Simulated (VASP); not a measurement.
A run of VASP 6.6.1:

INCAR

```
PREC = Accurate
ENCUT = 520
EDIFF = 1E-6
ISMEAR = -1
SIGMA = 0.01
LREAL = Auto
LASPH = True
NELM = 200
ALGO = Normal
ISIF = 2
LWAVE = False
LCHARG = True
ISPIN = 2
MAGMOM = 0 0 0 0 0 -0.01 0 0 0 0 -0.01 0 -0.01 0 0.01 0 -0.01 0.07 0.01 0.07 0 0.08 0.01 0.01 0 0.38 0.01 0.1 0.01 0.06 0.01 0.36 0.01 0.02 0 0
LORBIT = 11
NUPDOWN = 2.0
GGA = PE
LELF = True
LVHAR = True
NBANDS = 99
GGA_COMPAT = False
```

Contents of KPOINTS:

```
Automatic mesh
0
Gamma
  1 1 1
```

Contents of POSCAR:

```
B17HN18
1.0
    7.4650312844      0.0000000000      0.0000000000
   -3.7325156422      6.4649067324      0.0000000000
    0.0000000000      0.0000000000      6.4954828762
B N H
17 18 1
Direct
    0.1257592916      0.2054366514      0.2505458791
    0.2069921301      0.1244190354      0.7535725262
    0.1256204657      0.5384070820      0.2493902414
    0.2100228680      0.4587863565      0.7478949284
    0.1255551220      0.8721179782      0.2502062360
    0.2071571377      0.7923681915      0.7492510845
    0.4589266350      0.2055500526      0.2508717906
    0.5387594914      0.1240832308      0.7538545316
    0.4591616334      0.5386484124      0.2500269377
    0.4591565390      0.8719400275      0.2496790157
    0.5425121897      0.7931331452      0.7481564616
    0.7923257591      0.2054701464      0.2496829532
    0.8752239287      0.1290011851      0.7493682134
    0.7921361907      0.5385000438      0.2498156189
    0.8715071917      0.4604371755      0.7484993089
    0.7921214664      0.8718269378      0.2490893429
    0.8745575039      0.7937760080      0.7482995935
    0.0967048937      0.2361523173      0.7494107591
    0.2361948421      0.0944975349      0.2519715654
    0.0960231517      0.5691812012      0.7477846101
    0.2363625530      0.4278314307      0.2498020906
    0.0965347950      0.9026693771      0.7498573192
    0.2364079343      0.7612471646      0.2495430192
    0.4235727589      0.2249659845      0.7614369155
    0.5696646450      0.0946190782      0.2503432149
    0.4262832103      0.5791252710      0.7467006099
    0.5696773900      0.4278820871      0.2507837589
    0.4297260066      0.9023691007      0.7494552875
    0.5698773221      0.7614045599      0.2488915039
    0.7627963717      0.2376718496      0.7504812807
    0.9029530266      0.0945510429      0.2493772681
    0.7681160432      0.5761931539      0.7472686403
    0.9030770830      0.4279098154      0.2494717246
    0.7658360993      0.9067403115      0.7489554432
    0.9030972825      0.7613189350      0.2488146667
    0.5095536761      0.3849791604      0.7617570795
```

Potentials or basis: VASP PAW PBE potentials, release 64 (B, N, H).

Run with:

```sh
$ cat potpaw_PBE.64/B/POTCAR potpaw_PBE.64/N/POTCAR potpaw_PBE.64/H/POTCAR > POTCAR
$ mpirun -np 1 vasp_gam > vasp.out
```

Hardware: 1 thread of Intel Xeon 8481C, on a shared host.

Task: How long does it take, and how much memory?

Result: Run time: 120 s on 1 thread of Intel Xeon 8481C, with other jobs on the host, peak memory 0.49 GiB. Counts: scf iterations 23, k points 1.
